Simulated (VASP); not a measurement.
Runs of VASP 6.6.1 on Ag. The structure is that of space group Fm-3m (No. 225), or close to it. The cells are those of the table. 

```tsv
task	cell	cutoff (eV)	smearing	gap on the mesh (eV)	pressure (GPa)
single point	a = 2.934, b = 2.934, c = 2.956 Å, angles 59.8, 59.8, 59.5°, 1 atom	500	fermi-dirac 0.08 eV	none	-0.1
single point	a = 2.934 Å, angles 60.0°, 1 atom	500	tetrahedron	none	(a)
single point	a = 2.934 Å, angles 60.0°, 1 atom	500	fermi-dirac 0.01 eV	none	-0.1
single point	a = 2.945, b = 2.945, c = 2.912 Å, angles 60.4, 60.4, 59.3°, 1 atom	500	fermi-dirac 0.08 eV	none	-0.1
electric field gradients	a = 2.934, b = 2.934, c = 2.956 Å, angles 59.8, 59.8, 59.5°, 1 atom	400	fermi-dirac 0.08 eV	none	-0.5
single point	a = 2.934 Å, angles 60.0°, 1 atom	500	methfessel-paxton 0.15 eV	none	-0.1
relaxation of cell and atoms	relaxed from a = 2.770 Å, angles 60.0°, 1 atom	500	fermi-dirac 0.08 eV	none	0.0
single point	a = 2.934 Å, angles 60.0°, 1 atom	500	fermi-dirac 0.08 eV	none	-0.1
```

Alike in all rows: level PBE; potentials or basis VASP PAW PBE potentials, release 64 (Ag); no spin polarisation; k mesh 16 × 16 × 16.

Estimate the missing entries.

(a) -0.2.

Caveats: tetrahedron occupations give inexact forces and stress in metals (at least some runs).

A k mesh can miss the band edges, and the runs leave out spin-orbit coupling on Ag.

A gap of «none» marks levels without a gap at the run's occupations.

Time and hardware: 8 timed runs behind this took 12 s to 2.9 min of wall time each (median 29 s), on one MPI rank of Intel Xeon (Emerald Rapids) or Intel Xeon 8481C. For example: PBE single point (6 runs), 12 to 62 s each; PBE cell relaxation, 2.9 min. Launch command: `mpirun -np 1 vasp_std > vasp.out`. Each time covers all that its run computed. The hosts were shared with other jobs.
